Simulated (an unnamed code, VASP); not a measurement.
One calculation of CsW, two programs

File INCAR:

```
SYSTEM = CsW
ALGO = Normal
EDIFF = 1E-6
ENCUT = 500
GGA = PE
GGA_COMPAT = .False.
ISIF = 2
ISMEAR = 0
LASPH = .True.
LCHARG = .False.
LREAL = .False.
LWAVE = .False.
NBANDS = 18
NELM = 120
PREC = Accurate
SIGMA = 0.1
```

Contents of KPOINTS:

```
k-points
0
Gamma
  4 4 4
  0 0 0
```

Contents of POSCAR:

```
CsW
1.0
    0.0000000000      4.4853613700      4.4853613700
    4.4853613700      0.0000000000      4.4853613700
    4.4853613700      4.4853613700      0.0000000000
Cs W
1 1
Direct
    0.0000000000      0.0000000000      0.0000000000
    0.7500000000      0.7500000000      0.7500000000
```

Input for the unnamed code:

```yaml
crystal:
  lattice:
    - [0.0, 4.48536137, 4.48536137]
    - [4.48536137, 0.0, 4.48536137]
    - [4.48536137, 4.48536137, 0.0]
  atoms:
    - { symbol: Cs, position: [0.0, 0.0, 0.0] }
    - { symbol: W, position: [0.75, 0.75, 0.75] }
basis:
  ecutwfc: 420
kpoints:
  mp_grid: { grid: [4, 4, 4] }
hamiltonian:
  xc: pbe
scf:
  occupations: { method: gaussian, width: 0.1 }
  lower_state_search: "off"
output:
  forces: true
  stress: true
  eigenvalues: true
```

Alike in both runs: task single point; functional PBE; k mesh 4 × 4 × 4; occupations gaussian, width 0.1 eV; no spin polarisation.

|  | VASP | unnamed code |
| --- | --- | --- |
| version | VASP 6.6.1 | unnamed code |
| potentials or method | VASP PAW PBE potentials, release 64 (Cs_sv, W_sv) | scalar-relativistic, plane waves, PAW |
| plane-wave cutoff (eV) | 500 | 420 |
| valence electrons in the cell | 23 | 23 |

|  | VASP | unnamed code | unnamed code less VASP |
| --- | --- | --- | --- |
| gap on the k mesh at the Fermi level (eV) | none | none | - |
| pressure (GPa) | -0.7 | -0.7 | 0.00 |

A gap of «none» marks a metal or a gap that the smearing closes. With one functional, cell and mesh, what is left measures potentials, basis and numerics.

Spin-orbit coupling is off throughout.

Run times:

|  | unnamed code | VASP |
| --- | --- | --- |
| wall time | 2.1 s | not given |
| run on | 1 thread | 1 core |
| processor | Arm Neoverse V2 | Intel Xeon Platinum 8488C (Sapphire Rapids) |
| launch command | `dft run input.yaml --threads 1 --pin off --max-ram 2048MiB --backend cpu --events-out ev --progress --plain --runs-dir out` | `mpirun -np 1 vasp_std > vasp.out` |

Each run was timed once on a shared host, so it is rough. A time includes anything else that the run computed. The unnamed code was a development build. These times show the scale of the cost.
